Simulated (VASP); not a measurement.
**K3TeF: single point with LDA**

Crystal: K3TeF.

```
CELL_PARAMETERS angstrom
5.06996 0.00000 0.00000
0.00000 5.06996 0.00000
0.00000 0.00000 5.06996
ATOMIC_POSITIONS crystal
Te 0.00000 0.00000 0.00000
F 0.50000 0.50000 0.50000
K 0.50000 0.50000 0.00000
K 0.50000 0.00000 0.50000
K 0.00000 0.50000 0.50000
```

```yaml
Program: VASP 6.6.1
Task: single point
Functional: LDA
Potentials_or_basis: VASP PAW LDA potentials, release 64 (Te, F, K_sv)
Cutoff: 600 eV
k_mesh: 4 × 4 × 4
Occupations: gaussian, width 0.05 eV
Spin: no spin polarisation
Dipole_correction: no
Further_INCAR_settings: ALGO = Normal; EDIFF = 1e-06; NBANDS = 28
```

| Property | Result |
| --- | --- |
| Pressure | 0.5 GPa |
| Band gap on the k mesh | 2.64 eV |

Levels at points of the mesh, in eV from the valence-band top:
| k point | band 17 | band 18 | band 19 | band 20 | band 21 | band 22 | band 23 | band 24 |
| --- | --- | --- | --- | --- | --- | --- | --- | --- |
| (0.00, 0.00, 0.00) | -3.91 | 0.00 | 0.00 | 0.00 | 2.64 | 3.14 | 3.14 | 4.47 |
| (0.50, 0.00, 0.00) | -3.94 | -1.52 | -0.25 | -0.25 | 4.02 | 4.19 | 5.24 | 5.92 |
| (0.50, 0.50, 0.00) | -3.98 | -1.04 | -1.04 | -0.39 | 4.28 | 5.35 | 5.66 | 5.66 |
| (0.50, 0.50, 0.50) | -4.60 | -0.60 | -0.60 | -0.60 | 3.79 | 3.79 | 3.79 | 6.08 |

Wall time 38 s on 1 thread of Intel(R) Xeon(R) Processor (Emerald Rapids), on a shared host, peak memory 0.23 GiB.

Caveat: spin-orbit coupling is left out, which moves the levels of the heavy elements.
